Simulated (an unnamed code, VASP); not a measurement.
Given: the input of a run of VASP 6.6.1 on SiC.

File INCAR:

```
  PREC = Accurate
  ENCUT = 600
  EDIFF = 1E-6
  ISMEAR = -1
  SIGMA = 0.05
  LREAL = False
  LASPH = True
  NELM = 120
  ALGO = Normal
  ISIF = 2
  LWAVE = False
  LCHARG = True
  GGA = LIBXC
  LIBXC1 = GGA_X_B88
  LIBXC2 = GGA_C_PBE
  LELF = True
  LVHAR = True
  NBANDS = 11
  GGA_COMPAT = False
```

The input KPOINTS:

```
Automatic mesh
0
Gamma
  10 10 10
```

Contents of POSCAR:

```
SiC
1.0
    0.0000000000      2.1643753983      2.1643753983
    2.1643753983      0.0000000000      2.1643753983
    2.1643753983      2.1643753983      0.0000000000
Si C
1 1
Direct
    0.0000000000      0.0000000000      0.0000000000
    0.7500000000      0.7500000000      0.7500000000
```

Potentials or basis: VASP PAW PBE potentials, release 64 (Si, C).

Launch:

```bash
$ cat potpaw_PBE.64/Si/POTCAR potpaw_PBE.64/C/POTCAR > POTCAR
$ mpirun -np 1 vasp_std > vasp.out
```

Task: Translate it to the unnamed code. Potentials there: unnamed-code PAW.

Result: As run (the cutoff follows the program's own potentials):

Contents of input.yaml:

```yaml
crystal:
  lattice:
    - [0.0, 2.1643753983, 2.1643753983]
    - [2.1643753983, 0.0, 2.1643753983]
    - [2.1643753983, 2.1643753983, 0.0]
  atoms:
    - { symbol: Si, position: [0.0, 0.0, 0.0] }
    - { symbol: C, position: [0.75, 0.75, 0.75] }
hamiltonian:
  xc: { exchange: b88, correlation: pbe }
  pseudopotentials: { kind: paw }
kpoints:
  mp_grid: { grid: [10, 10, 10] }
scf:
  occupations: { method: fermi_dirac, width: 0.05 }
output:
  forces: true
  stress: true
  eigenvalues: true
```

Potentials or basis: unnamed-code PAW.

Command:

```console
$ dft run input.yaml --threads 2 --pin off --max-ram 5120MiB --backend cpu --events-out ev --progress --plain --runs-dir out
```

Both were run:

|  | VASP | unnamed code | unnamed code less VASP |
| --- | --- | --- | --- |
| gap on the k mesh at the Fermi level (eV) | 1.35 | 1.35 | +0.007 |
| least direct gap on the mesh (eV) | 4.57 | 4.57 | +0.009 |
| pressure (GPa) | 7.9 | 8.2 | +0.22 |

VASP's potentials were made for PBE, not for b88 exchange, pbe correlation. With one functional, cell and mesh, what is left measures potentials, basis and numerics.

Time and hardware:

- unnamed code: 0.54 s of wall time on 2 threads of an AMD EPYC 7B13 (Zen 3), started by `dft run input.yaml --threads 2 --pin off --max-ram 5120MiB --backend cpu --events-out ev --progress --plain --runs-dir out`.

Each time is that of a single run on a host shared with other jobs, which can slow it. A time includes anything else that the run computed. The unnamed code was a development build.
